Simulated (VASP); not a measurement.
# Bi (P6_3/mmc) in VASP: relaxation of cell and atoms with PBEsol

Aim: the relaxation of cell and atoms of Bi with PBEsol.

All numbers are computed with VASP 6.6.1; they aren't measurements. Logs are shortened: lines on timing, memory, paths and dates and some standing lists are left out, and cuts for length are marked.

## (1) The cell of the first run

Symmetry: P6_3/mmc, No. 194, hexagonal system. Conventional cell: a = 3.453 Å, b = 3.453 Å, c = 5.769 Å, α = 90.00°, β = 90.00°, γ = 120.00°. Within 4.5 Å of Bi (site symmetry -6m2) lie 12 Bi at 3.45 to 3.51 Å.

This isn't the form of Bi at room conditions, which is rhombohedral.

## (2) Relaxation of cell and atoms, PBEsol

INCAR

```
SYSTEM = Bi
ALGO = Fast ; EDIFF = 1E-6
EDIFFG = -0.01 ; ENCUT = 600
GGA = PS ; IBRION = 2
ISIF = 3 ; ISMEAR = 0
LASPH = .True. ; LCHARG = .False.
LREAL = .False. ; LWAVE = .False.
NELM = 60 ; NSW = 80
PREC = Accurate ; SIGMA = 0.1
```

KPOINTS

```
k-points
0
Gamma
  12 12 8
  0 0 0
```

POSCAR

```
Bi
1.0
    3.4527754788      0.0000000000      0.0000000000
   -1.7263877394      2.9901912782      0.0000000000
    0.0000000000      0.0000000000      5.7690614410
Bi
2
Direct
    0.3333333333      0.6666666667      0.2500000000
    0.6666666667      0.3333333333      0.7500000000
```

Potentials or basis: VASP PAW PBE potentials, release 64 (Bi_d).

Launch:

```console
> cat potpaw_PBE.64/Bi_d/POTCAR > POTCAR
> mpirun -np 1 vasp_std > vasp.out
```

OUTCAR:

```text
SYSTEM = Bi
   EDIFF = 1E-6
   EDIFFG = -0.01
   ENCUT = 600
   GGA = PS
   IBRION = 2
   ISIF = 3
   ISMEAR = 0
   LASPH = .True.
   LREAL = .False.
   NELM = 60
   NSW = 80
   PREC = Accurate

 ion  position               nearest neighbor table
   1  0.333  0.667  0.250-   2 3.51   2 3.51   2 3.51   2 3.51   2 3.51   2 3.51
   2  0.667  0.333  0.750-   1 3.51   1 3.51   1 3.51   1 3.51   1 3.51   1 3.51

  LATTYP: Found a hexagonal cell.
 ALAT       =     3.4527754788
 C/A-ratio  =     1.6708475476

  Lattice vectors:

 A1 = (   3.4527754788,   0.0000000000,   0.0000000000)
 A2 = (  -1.7263877394,   2.9901912782,   0.0000000000)
 A3 = (   0.0000000000,   0.0000000000,   5.7690614410)

Analysis of symmetry for initial positions (statically):
=====================================================================
 Subroutine PRICEL returns:
 Original cell was already a primitive cell.

 Routine SETGRP: Setting up the symmetry group for a
 hexagonal supercell.

 Subroutine GETGRP returns: Found 24 space group operations
 (whereof 12 operations were pure point group operations)
 out of a pool of 24 trial point group operations.

The static configuration has the point symmetry D_3d.
 The point group associated with its full space group is D_6h.

Analysis of symmetry for dynamics (positions and initial velocities):
=====================================================================
 Subroutine PRICEL returns:
 Original cell was already a primitive cell.

 Routine SETGRP: Setting up the symmetry group for a
 hexagonal supercell.

 Subroutine GETGRP returns: Found 24 space group operations
 (whereof 12 operations were pure point group operations)
 out of a pool of 24 trial point group operations.

The dynamic configuration has the point symmetry D_3d.
 The point group associated with its full space group is D_6h.

 Subroutine INISYM returns: Found 24 space group operations
 (whereof 12 operations are pure point group operations),
 and found     1 'primitive' translations

----------------------------------------------------------------------------------------

                                     Primitive cell

  volume of cell :      59.5624

  direct lattice vectors                    reciprocal lattice vectors
     3.452775479  0.000000000  0.000000000     0.289622075  0.167213383  0.000000000
    -1.726387739  2.990191278  0.000000000     0.000000000  0.334426766  0.000000000
     0.000000000  0.000000000  5.769061441     0.000000000  0.000000000  0.173338421

[... 95 lines left out ...]
   NUPDOWN=      -1.0000    fix difference up-down
   EMIN   =  10.00;   EMAX   =-10.00  energy-range for DOS
   EFERMI =   0.00;   METHOD = LEGACY
   ISMEAR =     0;   SIGMA  =   0.10  broadening in eV -4-tet -1-fermi 0-gaus
   EFERMI_NEDOS =   21; number of points for ismear=-14 and -15
   IALGO  =     68    algorithm
   IMIX   =      4    mixing-type and parameters
     AMIX     =   0.40;   BMIX     =  1.00
     AMIX_MAG =   1.60;   BMIX_MAG =  1.00
  volume/ion in A,a.u.               =      29.78       200.97
  Fermi-wavevector in a.u.,A,eV,Ry     =   1.302540  2.461444 23.083789  1.696611
  Thomas-Fermi vector in A             =   2.433601
   LORBIT       =      0    0 simple, 1 ext, 2 COOP (PROOUT), +10 PAW based schemes
   GGA     = PS    functional components
   LHFCALC =     F    Hartree Fock is set to
   AEXX    =    0.0000 exact exchange contribution
   IVDW    =     0    specifies the selected vdW correction
   LEPSILON=     F    determine dielectric tensor
   LRPA    =     F    only Hartree local field effects (RPA)
 conjugate gradient relaxation of ions
 non-spin polarized calculation
 RMM-DIIS sequential band-by-band and
 Gauss-broadening in eV      SIGMA  =   0.10
  energy-cutoff  :      600.00
  volume of cell :       59.56
 maximum number of plane-waves:      2008
 NGX is ok and might be reduce to    28
   NGX = 13   NGY = 13   NGZ = 23

--------------------------------------- Ionic step        1  -------------------------------------------

 number of electron      29.9999998 magnetization

 Free energy of the ion-electron system (eV)
  ---------------------------------------------------
  ext. energy  EPLUGINS =         0.00000000
  ---------------------------------------------------
  free energy    TOTEN  =        -8.43004109 eV

  energy without entropy =       -8.42713981  energy(sigma->0) =       -8.42859045

------------------------ aborting loop because EDIFF is reached ----------------------------------------

  FORCE on cell =-STRESS in cart. coord.  units (eV):
  Direction    XX          YY          ZZ          XY          YZ          ZX
  --------------------------------------------------------------------------------------
  -------------------------------------------------------------------------------------
  Total        0.2832398      0.2832398      0.0067885      0.0000000      0.0000000      0.0000000
  in kB        7.6189014      7.6189014      0.1826035      0.0000000      0.0000000      0.0000000
  external PRESSURE =       5.1401355 kB  Pullay stress =       0.0000000 kB
[... 203 lines left out ...]
--------------------------------------- Ionic step        7  -------------------------------------------

 number of electron      29.9999998 magnetization

 Free energy of the ion-electron system (eV)
  ---------------------------------------------------
  ext. energy  EPLUGINS =         0.00000000
  ---------------------------------------------------
  free energy    TOTEN  =        -8.43124502 eV

  energy without entropy =       -8.42819458  energy(sigma->0) =       -8.42971980

 E-fermi :   8.3558     XC(G=0): -10.6169

 val. band max:        8.3223715823   @ k =   0.3333   0.3333   0.1250
 cond. band min:       8.3673645262   @ k =   0.4167   0.0000   0.3750
 fundamental gap:      0.0449929439
 Fermi energy:         8.3557828145

 k-point     1 :       0.0000    0.0000    0.0000
  band No.  band energies     occupation
      1     -14.7527      2.00000
      2     -14.7419      2.00000
      3     -14.7249      2.00000
      4     -14.7249      2.00000
      5     -14.7152      2.00000
      6     -14.7152      2.00000
[... 505 lines left out ...]
      6     -14.6585      2.00000
[... 11 lines left out ...]
     18      12.1191      0.00000
     19      13.7548      0.00000

 [... further k-points ...]

------------------------ aborting loop because EDIFF is reached ----------------------------------------

  FORCE on cell =-STRESS in cart. coord.  units (eV):
  Direction    XX          YY          ZZ          XY          YZ          ZX
  --------------------------------------------------------------------------------------
  -------------------------------------------------------------------------------------
  Total       -0.0128621     -0.0128621     -0.0164166      0.0000000      0.0000000      0.0000000
  in kB       -0.3435043     -0.3435043     -0.4384319      0.0000000      0.0000000      0.0000000
  external PRESSURE =      -0.3751469 kB  Pullay stress =       0.0000000 kB
[... 17 lines left out ...]
  FREE ENERGIE OF THE ION-ELECTRON SYSTEM (eV)
  ---------------------------------------------------
  free  energy   TOTEN  =        -8.4312450161 eV

  energy  without entropy=       -8.4281945759  energy(sigma->0) =       -8.42971980

 reached required accuracy - stopping structural energy minimisation
```

OSZICAR:

```text
N       E                     dE             d eps       ncg     rms          rms(c)
DAV:   1     0.304505316127E+03    0.30451E+03   -0.18176E+04  3610   0.220E+03
DAV:   2     0.161648157047E+02   -0.28834E+03   -0.28371E+03  3634   0.493E+02
DAV:   3    -0.758302430087E+01   -0.23748E+02   -0.23147E+02  4243   0.159E+02
[... 55 lines left out ...]
RMM:   3    -0.843121936400E+01    0.84425E-03   -0.16508E-03  3627   0.437E-01    0.276E-02
RMM:   4    -0.843123724666E+01   -0.17883E-04   -0.36067E-04  4397   0.203E-01    0.681E-03
RMM:   5    -0.843124346608E+01   -0.62194E-05   -0.75907E-05  4229   0.933E-02    0.439E-03
RMM:   6    -0.843124479318E+01   -0.13271E-05   -0.14086E-05  4090   0.430E-02    0.128E-03
RMM:   7    -0.843124501612E+01   -0.22294E-06   -0.40216E-06  2600   0.208E-02
   7 F= -.84312450E+01 E0= -.84297198E+01  d E =-.129189E-03
```

Run time: 9.5 min. Hardware: 1 thread of Oxide Virtual Turin-like, shared host; peak memory 0.23 GiB.

Results:

```yaml
Free_energy: -8.4312 eV
Relaxed_volume: 30.00 Å³/atom
Relaxed_cell: a = 3.470 Å, b = 3.470 Å, c = 5.753 Å, α = 90.00°, β = 90.00°, γ = 120.00°
Space_group_after_relaxing_to_0.1_Å: P6_3/mmc (No. 194)
Energy_gained_by_relaxing: 0.6 meV/atom
Ionic_steps: 7
Pressure_after_relaxing: 0.0 GPa
Band_gap_on_the_k_mesh: zero (bands 15 and 16 overlap by 7.37 eV)
```

Step by step:
```tsv
step	energy change (eV)	largest force (eV/Å)	pressure (GPa)	volume (Å³)
1	0.0000	0.0000	0.51	59.56
2	-0.0007	0.0000	-0.45	60.39
3	-0.0011	0.0000	-0.09	60.05
4	-0.0011	0.0000	-0.09	60.07
5	-0.0011	0.0000	-0.14	60.12
6	-0.0011	0.0000	-0.13	60.08
7	-0.0012	0.0000	-0.04	59.99
```

Final structure:
```cif
data_structure
_symmetry_space_group_name_H-M 'P 1'
_symmetry_Int_Tables_number 1
_cell_length_a 3.4700
_cell_length_b 3.4700
_cell_length_c 5.7532
_cell_angle_alpha 90.000
_cell_angle_beta 90.000
_cell_angle_gamma 120.000
_cell_volume 59.99
loop_
_atom_site_label
_atom_site_type_symbol
_atom_site_fract_x
_atom_site_fract_y
_atom_site_fract_z
_atom_site_occupancy
Bi1 Bi 0.33333 0.66667 0.25000 1
Bi2 Bi 0.66667 0.33333 0.75000 1
```

Caveat: the PAW data sets were made with another functional, which shifts forces and pressure a little; spin-orbit coupling is left out, which moves the levels of the heavy elements. Zero-point motion and thermal expansion aren't in these numbers.

The gap in the log of VASP goes by the Fermi energy; the results here count the filled bands.